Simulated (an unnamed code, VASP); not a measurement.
**ZnO: VASP beside the unnamed code**

```
CELL_PARAMETERS angstrom
2.97730 0.00000 0.00000
-1.48865 2.57841 0.00000
0.00000 0.00000 6.19845
ATOMIC_POSITIONS crystal
Zn 0.33333 0.66667 0.00000
Zn 0.66667 0.33333 0.50000
O 0.33333 0.66667 0.38210
O 0.66667 0.33333 0.88210
```

Alike in both runs: task single point; functional PBE; k mesh 12 × 12 × 6; occupations gaussian, width 0.05 eV; no spin polarisation.

```csv
,VASP,unnamed code
version,VASP 6.6.1,unnamed code
potentials or method,"VASP PAW PBE potentials, release 64 (Zn, O_h)","scalar-relativistic, plane waves, PAW"
plane-wave cutoff (eV),1340,420
valence electrons in the cell,36,36
```

```tsv
	VASP	unnamed code	unnamed code less VASP
gap on the k mesh at the Fermi level (eV)	none	none	-
pressure (GPa)	18.3	17.1	-1.13
traceless stress, the component that is largest in VASP (GPa)	-30.75	-29.83	+0.916
rms of the force components (eV/Å)	0.691	0.629	-0.0614
```

Atom by atom the forces differ by 0.061 eV/Å (rms over components). A gap of «none» marks a metal or a gap that the smearing closes. The functional is the same, so the differences come from potentials, cutoffs and numerics.

Time and hardware:

|  | VASP | unnamed code |
| --- | --- | --- |
| wall time | not given | 6.7 s |
| run on | 1 core | 1 thread |
| processor | Intel Xeon Platinum 8259CL (Skylake/Cascade Lake) | AMD EPYC 7R43 (Zen 3) |
| launch command | `mpirun -np 1 vasp_std > vasp.out` | `dft run input.yaml --threads 1 --pin off --max-ram 2560MiB --backend cpu --events-out ev --progress --plain --runs-dir out` |

Each time is that of a single run on a shared host, so it is rough. A time includes anything else that the run computed. The unnamed code was a development build.
